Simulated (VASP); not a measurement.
**GeS: single point with PBE+D3(BJ)**

The system is GeS, a slab with vacuum.

```
Ge S
1.0
     4.27697    0.00000    0.00000
     0.00000    3.69042    0.00000
     0.00000    0.00000   30.00000
Ge S
2 2
Direct
  0.08755 0.25000 0.54258
  0.58755 0.75000 0.45742
  0.47245 0.75000 0.53599
  0.97245 0.25000 0.46401
```

```
Program                : VASP 6.6.1
Task                   : single point
Functional             : PBE
Dispersion             : D3(BJ)
Potentials or basis    : VASP PAW PBE potentials, release 64 (Ge_d, S)
Cutoff                 : 410 eV
k mesh                 : 8 × 8 × 1
Occupations            : gaussian, width 0.02 eV
Spin                   : no spin polarisation
Dipole correction      : yes
Further INCAR settings : ALGO = Normal; EDIFF = 1e-06; NBANDS = 28; NELMDL = -8
```

```
Largest force              : 0.008 eV/Å
Band gap on the k mesh     : 1.59 eV (least direct gap 1.81 eV)
Dispersion energy per atom : -0.220 eV
```

Forces in eV/Å, atoms in the order of the input:
```
Ge  -0.006  0.000 -0.005
Ge  -0.006  0.000  0.005
S    0.006  0.000 -0.001
S    0.006  0.000  0.001
```

Levels at points of the mesh, in eV from the valence-band top:
```csv
k point,band 18,band 19,band 20,band 21,band 22,band 23
"(0.00, 0.00, 0.00)",-1.73,-1.69,-0.14,1.66,2.89,3.60
"(0.50, 0.00, 0.00)",-2.11,-0.40,-0.40,2.23,2.23,3.43
"(0.00, 0.50, 0.00)",-2.27,-1.01,-1.01,1.87,1.87,2.64
"(0.50, 0.50, 0.00)",-3.74,-1.43,-1.43,3.56,3.56,4.90
```

Run time: 3.7 min on 1 thread of Intel(R) Xeon(R) Platinum 8488C (Sapphire Rapids) (shared host), peak memory 0.48 GiB.
